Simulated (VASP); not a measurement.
Wanted: the native input for a VASP 6.6.1 run.

| Item | Value |
| --- | --- |
| Task | single point |
| Functional | PBE |
| Potentials or basis | VASP PAW PBE potentials, release 64 (Hf_pv, H) |
| Cutoff | 500 eV |
| k mesh | 3 × 3 × 5 |
| Occupations | gaussian, width 0.2 eV |
| Spin | no spin polarisation |
| Dipole correction | no |
| Further INCAR settings | ALGO = Normal; EDIFF = 1e-06; NBANDS = 26 |

The structure of Hf3H4 lies in POSCAR:

```
Hf3H4
1.0
    3.1688752880     -4.2514814049      0.0000000000
    3.1688752880      4.2514814049      0.0000000000
    0.0000000000      0.0000000000      3.1779720618
Hf H
3 4
Direct
    0.5000000000      0.0000000000      0.5000000000
    0.0000000000      0.5000000000      0.5000000000
    0.0000000000      0.0000000000      0.0000000000
    0.2107267831      0.2107267831      0.5000000000
    0.7892732169      0.7892732169      0.5000000000
    0.7549051582      0.2450948418      0.0000000000
    0.2450948418      0.7549051582      0.0000000000
```

The cell was generated, and may not be a known phase.

One way to write it, as run:

INCAR

```
SYSTEM = Hf3H4
PREC     = Accurate       ! precision mode
ENCUT    = 500            ! plane-wave cutoff, eV
EDIFF    = 1E-6           ! SCF threshold, eV
ISMEAR   = 0              ! smearing method
SIGMA    = 0.2            ! smearing width, eV
LREAL    = .False.        ! projectors in reciprocal space
LASPH    = .True.         ! aspherical terms in the spheres
NELM     = 120            ! most SCF steps
ALGO     = Normal         ! electronic algorithm
ISIF     = 2              ! what is computed and relaxed
LWAVE    = .False.        ! write WAVECAR
LCHARG   = .True.         ! write CHGCAR
GGA      = PE             ! functional
LELF     = .True.         ! ELF
LVHAR    = .True.       
NBANDS   = 26             ! bands
GGA_COMPAT= .False.
```

KPOINTS

```
regular mesh
0
Gamma
  3 3 5
  0 0 0
```

Potentials or basis: VASP PAW PBE potentials, release 64 (Hf_pv, H).

Launch:

```sh
$ cat potpaw_PBE.64/Hf_pv/POTCAR potpaw_PBE.64/H/POTCAR > POTCAR
$ mpirun -np 1 vasp_std > vasp.out
```

Results of the run:

The pressure is -0.5 GPa and the largest force is 0.053 eV/Å. The band gap on the k mesh is zero (bands 17 and 18 overlap by 0.51 eV).

Caveat: the k points lie up to 0.41 Å⁻¹ apart, too coarse for converged energies and pressures of a metal; spin-orbit coupling is left out, which moves the levels of the heavy elements.

Wall time 25 s on 1 thread of Intel Xeon 8481C, with other jobs on the host, peak memory 0.19 GiB.
